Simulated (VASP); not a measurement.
A run of VASP 6.6.1 is set up as follows.

File INCAR:

```
ALGO = Normal
EDIFF = 1E-6
ENCUT = 600
GGA = PE
GGA_COMPAT = False
ISIF = 2
ISMEAR = 0
ISPIN = 2
LASPH = True
LCHARG = False
LMAXMIX = 4
LORBIT = 11
LREAL = False
LWAVE = False
MAGMOM = 1 0 0
NBANDS = 22
NELM = 200
PREC = Accurate
SIGMA = 0.1
```

The input KPOINTS:

```
k-points
0
Gamma
  6 6 6
```

POSCAR

```
NbC2
1.0
    0.0000000000      2.5737760856      2.5737760856
    2.5737760856      0.0000000000      2.5737760856
    2.5737760856      2.5737760856      0.0000000000
Nb C
1 2
Direct
    0.0000000000      0.0000000000      0.0000000000
    0.2500000000      0.2500000000      0.2500000000
    0.7500000000      0.7500000000      0.7500000000
```

Potentials or basis: VASP PAW PBE potentials, release 64 (Nb_sv, C).

Launch:

```sh
$ cat potpaw_PBE.64/Nb_sv/POTCAR potpaw_PBE.64/C/POTCAR > POTCAR
$ mpirun -np 1 vasp_std > vasp.out
```

(1) What does it give for the net moment?

(2) Estimate the pressure.

## Answers

(1) 0.00 μB per cell.

(2) -0.7 GPa.

The PBE single point behind this (3 atoms in its input) took 31 s (wall time) on one MPI rank of Intel Xeon 8481C. The host was shared with other jobs, which can slow a run.
